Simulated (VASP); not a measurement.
# MoSeS in VASP: single point with PBEsol

Aim: the single point of MoSeS with PBEsol.

Everything below comes from runs of VASP 6.6.1. Logs are shortened: lines on timing, memory, paths and dates and some standing lists are left out, and cuts for length are marked.

## Step 1: The cell of the first run

The cell holds a slab with vacuum, 3 atoms: a = 3.235 Å, b = 3.235 Å, c = 24.600 Å, α = 90.00°, β = 90.00°, γ = 120.00°.

## Step 2: Single point, PBEsol

File INCAR:

```
SYSTEM = MoSeS
PREC     = Accurate       ! precision mode
ENCUT    = 400            ! plane-wave cutoff, eV
EDIFF    = 1E-6           ! SCF threshold, eV
ISMEAR   = 0              ! smearing method
SIGMA    = 0.04           ! smearing width, eV
LREAL    = .FALSE.        ! projectors in reciprocal space
LASPH    = .TRUE.         ! aspherical terms in the spheres
NELM     = 120            ! most SCF steps
ALGO     = Normal         ! electronic algorithm
ISIF     = 2              ! what is computed and relaxed
LWAVE    = .FALSE.        ! write WAVECAR
LCHARG   = .FALSE.        ! write CHGCAR
LDIPOL   = .TRUE.       
IDIPOL   = 3            
DIPOL    = 0.5 0.5 0.367
GGA      = PS             ! functional
NBANDS   = 20             ! bands
GGA_COMPAT= .FALSE.      
NELMDL   = -8
```

File KPOINTS:

```
regular mesh
0
G
  12 12 1
  0 0 0
```

File POSCAR:

```
MoSeS
1.0
    3.2348855361      0.0000000000      0.0000000000
   -1.6174427680      2.8014930526      0.0000000000
    0.0000000000      0.0000000000     24.6000000000
S Mo Se
1 1 1
Direct
    0.6666666667      0.3333333333      0.3029729266
    0.3333333333      0.6666666667      0.3649206367
    0.6666666667      0.3333333333      0.4336385665
```

Potentials or basis: VASP PAW PBE potentials, release 64 (S, Mo_sv, Se).

The run is started by

```console
$ cat potpaw_PBE.64/S/POTCAR potpaw_PBE.64/Mo_sv/POTCAR potpaw_PBE.64/Se/POTCAR > POTCAR
$ mpirun -np 1 vasp_std > vasp.out
```

OUTCAR:

```text
SYSTEM = MoSeS
   PREC = Accurate
   ENCUT = 400
   EDIFF = 1E-6
   ISMEAR = 0
   LREAL = .FALSE.
   LASPH = .TRUE.
   NELM = 120
   ISIF = 2
   GGA = PS
   NELMDL = -8

 ion  position               nearest neighbor table
   1  0.667  0.333  0.303-   2 2.41   2 2.41   2 2.41
   2  0.333  0.667  0.365-   1 2.41   1 2.41   1 2.41   3 2.52   3 2.52   3 2.52
   3  0.667  0.333  0.434-   2 2.52   2 2.52   2 2.52

  LATTYP: Found a hexagonal cell.
 ALAT       =     3.2348855361
 C/A-ratio  =     7.6045967394

  Lattice vectors:

 A1 = (   3.2348855361,   0.0000000000,   0.0000000000)
 A2 = (  -1.6174427680,   2.8014930526,   0.0000000000)
 A3 = (   0.0000000000,   0.0000000000,  24.6000000000)

Analysis of symmetry for initial positions (statically):
=====================================================================
 Subroutine PRICEL returns:
 Original cell was already a primitive cell.

 Routine SETGRP: Setting up the symmetry group for a
 hexagonal supercell.

 Subroutine GETGRP returns: Found  6 space group operations
 (whereof  6 operations were pure point group operations)
 out of a pool of 24 trial point group operations.

The static configuration has the point symmetry C_3v.

Analysis of symmetry for dynamics (positions and initial velocities):
=====================================================================
 Subroutine PRICEL returns:
 Original cell was already a primitive cell.

 Routine SETGRP: Setting up the symmetry group for a
 hexagonal supercell.

 Subroutine GETGRP returns: Found  6 space group operations
 (whereof  6 operations were pure point group operations)
 out of a pool of 24 trial point group operations.

The dynamic configuration has the point symmetry C_3v.

 Subroutine INISYM returns: Found  6 space group operations
 (whereof  6 operations are pure point group operations),
 and found     1 'primitive' translations

----------------------------------------------------------------------------------------

                                     Primitive cell

  volume of cell :     222.9377

  direct lattice vectors                    reciprocal lattice vectors
     3.234885536  0.000000000  0.000000000     0.309129949  0.178476259  0.000000000
    -1.617442768  2.801493053  0.000000000     0.000000000  0.356952518  0.000000000
     0.000000000  0.000000000 24.600000000     0.000000000  0.000000000  0.040650407

  length of vectors
     3.234885536  3.234885536 24.600000000     0.356952518  0.356952518  0.040650407

  position of ions in fractional coordinates (direct lattice)
     0.666666667  0.333333333  0.302972927
     0.333333333  0.666666667  0.364920637
     0.666666667  0.333333333  0.433638567

  ion indices of the primitive-cell ions
   primitive index   ion index
                 1           1
                 2           2
                 3           3

----------------------------------------------------------------------------------------

 KPOINTS: regular mesh

Automatic generation of k-mesh.
 Grid dimensions read from file:
 generate k-points for:   12   12    1

 Generating k-lattice:

  Cartesian coordinates                     Fractional coordinates (reciprocal lattice)
     0.025760829  0.014873022  0.000000000     0.083333333  0.000000000  0.000000000
     0.000000000  0.029746043  0.000000000     0.000000000  0.083333333  0.000000000
     0.000000000  0.000000000  0.040650407     0.000000000  0.000000000  1.000000000

  Length of vectors
     0.029746043  0.029746043  0.040650407

  Shift w.r.t. Gamma in fractional coordinates (k-lattice)
     0.000000000  0.000000000  0.000000000

 Subroutine IBZKPT returns following result:
 ===========================================

 Found     19 irreducible k-points:

 Following reciprocal coordinates:
            Coordinates               Weight
  0.000000  0.000000  0.000000      1.000000
  0.083333  0.000000  0.000000      6.000000
  0.166667  0.000000  0.000000      6.000000
  0.250000 -0.000000  0.000000      6.000000
  0.333333  0.000000  0.000000      6.000000
  0.416667 -0.000000  0.000000      6.000000
[... 11 lines left out ...]
  0.333333  0.250000  0.000000     12.000000
  0.333333  0.333333  0.000000      2.000000
   k-points           NKPTS =     19   k-points in BZ     NKDIM =     19   number of bands    NBANDS=     20
   number of dos      NEDOS =    301   number of ions     NIONS =      3
   total plane-waves  NPLWV =  92160
   dimension x,y,z NGX =    24 NGY =   24 NGZ =  160
   dimension x,y,z NGXF=    48 NGYF=   48 NGZF=  320
   ions per type =               1   1   1
   NGX,Y,Z   is equivalent  to a cutoff of  12.33, 12.33, 10.81 a.u.
   NGXF,Y,Z  is equivalent  to a cutoff of  24.67, 24.67, 21.63 a.u.
 SYSTEM =  MoSeS
   PREC   = accura    normal or accurate (medium, high low for compatibility)
   ISTART =      0    job   : 0-new  1-cont  2-samecut
   ICHARG =      2    charge: 1-file 2-atom 10-const
   ISPIN  =      1    spin polarized calculation?
   LNONCOLLINEAR =      F non collinear calculations
   LSORBIT =      F    spin-orbit coupling
   LASPH  =      T    aspherical Exc in radial PAW
   ENCUT  =  400.0 eV  29.40 Ry    5.42 a.u.   5.28  5.28 40.12*2*pi/ulx,y,z
   NELM   =    120;   NELMIN=  2; NELMDL= -8     # of ELM steps
   EDIFF  = 0.1E-05   stopping-criterion for ELM
   LREAL  =      F    real-space projection
   EDIFFG = 0.1E-04   stopping-criterion for IOM
   NSW    =      0    number of steps for IOM
   IBRION =     -1    ionic relax: 0-MD 1-quasi-New 2-CG
   NFREE  =      0    steps in history (QN), initial steepest desc. (CG)
   ISIF   =      2    stress and relaxation
   ISYM   =      2    0-nonsym 1-usesym 2-fastsym
   POTIM  = 0.5000    time-step for ionic-motion
   TEBEG  =    0.0;   TEEND  =   0.0 temperature during run
   PSTRESS=    0.0 pullay stress
   NELECT =      26.0000    total number of electrons
   NUPDOWN=      -1.0000    fix difference up-down
   EMIN   =  10.00;   EMAX   =-10.00  energy-range for DOS
   EFERMI =   0.00;   METHOD = LEGACY
   ISMEAR =     0;   SIGMA  =   0.04  broadening in eV -4-tet -1-fermi 0-gaus
   EFERMI_NEDOS =   21; number of points for ismear=-14 and -15
   IALGO  =     38    algorithm
   IMIX   =      4    mixing-type and parameters
     AMIX     =   0.40;   BMIX     =  1.00
     AMIX_MAG =   1.60;   BMIX_MAG =  1.00
  volume/ion in A,a.u.               =      74.31       501.49
  Fermi-wavevector in a.u.,A,eV,Ry     =   0.799843  1.511484  8.704311  0.639749
  Thomas-Fermi vector in A             =   1.907025
   LORBIT       =      0    0 simple, 1 ext, 2 COOP (PROOUT), +10 PAW based schemes
   GGA     = PS    functional components
   LHFCALC =     F    Hartree Fock is set to
   AEXX    =    0.0000 exact exchange contribution
   IVDW    =     0    specifies the selected vdW correction
   LEPSILON=     F    determine dielectric tensor
   LRPA    =     F    only Hartree local field effects (RPA)
 non-spin polarized calculation
 Gauss-broadening in eV      SIGMA  =   0.04
  energy-cutoff  :      400.00
  volume of cell :      222.94
 maximum number of plane-waves:      4075
 NGX is ok and might be reduce to    24
   NGX = 11   NGY = 11   NGZ = 81

 dipolmoment           0.000000      0.000000      0.000019 electrons x Angstroem

 number of electron      26.0000003 magnetization

 dipolmoment           0.000000      0.000000     -0.034768 electrons x Angstroem

 Free energy of the ion-electron system (eV)
  ---------------------------------------------------
  ext. energy  EPLUGINS =         0.00000000
  ---------------------------------------------------
  free energy    TOTEN  =       -22.47171898 eV

  energy without entropy =      -22.47171898  energy(sigma->0) =      -22.47171898

 E-fermi :  -2.2625     XC(G=0):  -3.1922

 val. band max:       -2.6327804131   @ k =   0.0000   0.0000   0.0000
 cond. band min:      -1.0301438172   @ k =   0.3333   0.3333   0.0000
 fundamental gap:      1.6026365959
 Fermi energy:        -2.2624519443

 k-point     1 :       0.0000    0.0000    0.0000
  band No.  band energies     occupation
      1     -63.3211      2.00000
      2     -37.5163      2.00000
      3     -37.3096      2.00000
      4     -37.3096      2.00000
      5     -16.8874      2.00000
      6     -15.5292      2.00000
[... 12 lines left out ...]
     19       3.0170      0.00000
     20       3.0988      0.00000

 k-point     2 :       0.0833    0.0000    0.0000
  band No.  band energies     occupation
      1     -63.3191      2.00000
      2     -37.5118      2.00000
      3     -37.3318      2.00000
      4     -37.3147      2.00000
      5     -16.7874      2.00000
      6     -15.4805      2.00000
[... 12 lines left out ...]
     19       3.2046      0.00000
     20       3.2483      0.00000

 k-point     3 :       0.1667    0.0000    0.0000
  band No.  band energies     occupation
      1     -63.3134      2.00000
      2     -37.4997      2.00000
      3     -37.3915      2.00000
      4     -37.3285      2.00000
      5     -16.5016      2.00000
      6     -15.3421      2.00000
[... 12 lines left out ...]
     19       3.6002      0.00000
     20       3.6641      0.00000

 k-point     4 :       0.2500   -0.0000    0.0000
  band No.  band energies     occupation
      1     -63.3057      2.00000
      2     -37.4833      2.00000
      3     -37.4719      2.00000
      4     -37.3472      2.00000
      5     -16.0746      2.00000
      6     -15.1381      2.00000
[... 314 lines left out ...]
 k-point    18 :       0.3333    0.2500    0.0000
  band No.  band energies     occupation
      1     -63.2875      2.00000
      2     -37.5752      2.00000
      3     -37.4764      2.00000
      4     -37.4439      2.00000
      5     -14.8328      2.00000
      6     -14.5243      2.00000
[... 12 lines left out ...]
     19       5.2615      0.00000
     20       6.4168      0.00000

 k-point    19 :       0.3333    0.3333    0.0000
  band No.  band energies     occupation
      1     -63.2864      2.00000
      2     -37.5517      2.00000
      3     -37.5133      2.00000
      4     -37.4416      2.00000
      5     -14.7550      2.00000
      6     -14.4776      2.00000
[... 12 lines left out ...]
     19       4.5486      0.00000
     20       6.7975      0.00000

------------------------ aborting loop because EDIFF is reached ----------------------------------------

 vacuum level on the upper side and lower side of the slab       (xc-potential included)        -0.350         0.328

  FORCE on cell =-STRESS in cart. coord.  units (eV):
  Direction    XX          YY          ZZ          XY          YZ          ZX
  --------------------------------------------------------------------------------------
  -------------------------------------------------------------------------------------
  Total       -1.0428258     -1.0428258     -0.4469444     -0.0000000     -0.0000000      0.0000000
  in kB       -7.4944329     -7.4944329     -3.2120365     -0.0000000     -0.0000000      0.0000000
  external PRESSURE =      -6.0669674 kB  Pullay stress =       0.0000000 kB

 VOLUME and BASIS-vectors are now :
 -----------------------------------------------------------------------------
  energy-cutoff  :      400.00
  volume of cell :      222.94
      direct lattice vectors                 reciprocal lattice vectors
     3.234885536  0.000000000  0.000000000     0.309129949  0.178476259  0.000000000
    -1.617442768  2.801493053  0.000000000     0.000000000  0.356952518  0.000000000
     0.000000000  0.000000000 24.600000000     0.000000000  0.000000000  0.040650407

 POSITION                                       TOTAL-FORCE (eV/Angst)
 -----------------------------------------------------------------------------------
      1.61744      0.93383      7.45313         0.000000     -0.000000      0.169279
     -0.00000      1.86766      8.97705        -0.000000      0.000000     -0.124856
      1.61744      0.93383     10.66751        -0.000000      0.000000     -0.044423
 -----------------------------------------------------------------------------------
    total drift:                                0.000000      0.000000      0.000300

  FREE ENERGIE OF THE ION-ELECTRON SYSTEM (eV)
  ---------------------------------------------------
  free  energy   TOTEN  =       -22.4717189838 eV

  energy  without entropy=      -22.4717189838  energy(sigma->0) =      -22.47171898

 vacuum level on the upper side and lower side of the slab         2.699         3.399
```

Wall time 1.7 min (1 thread of Intel Xeon 8481C, shared host); peak memory 0.29 GiB.

Results:

```yaml
Free_energy: -22.4717 eV
Largest_force: 0.169 eV/Å
Band_gap_on_the_k_mesh: 1.60 eV
```

Forces in eV/Å, atoms in the order of the input:
```
S    0.000  0.000  0.169
Mo   0.000  0.000 -0.125
Se   0.000  0.000 -0.044
```

Caveat: the PAW data sets were made with another functional, which shifts forces and pressure a little.
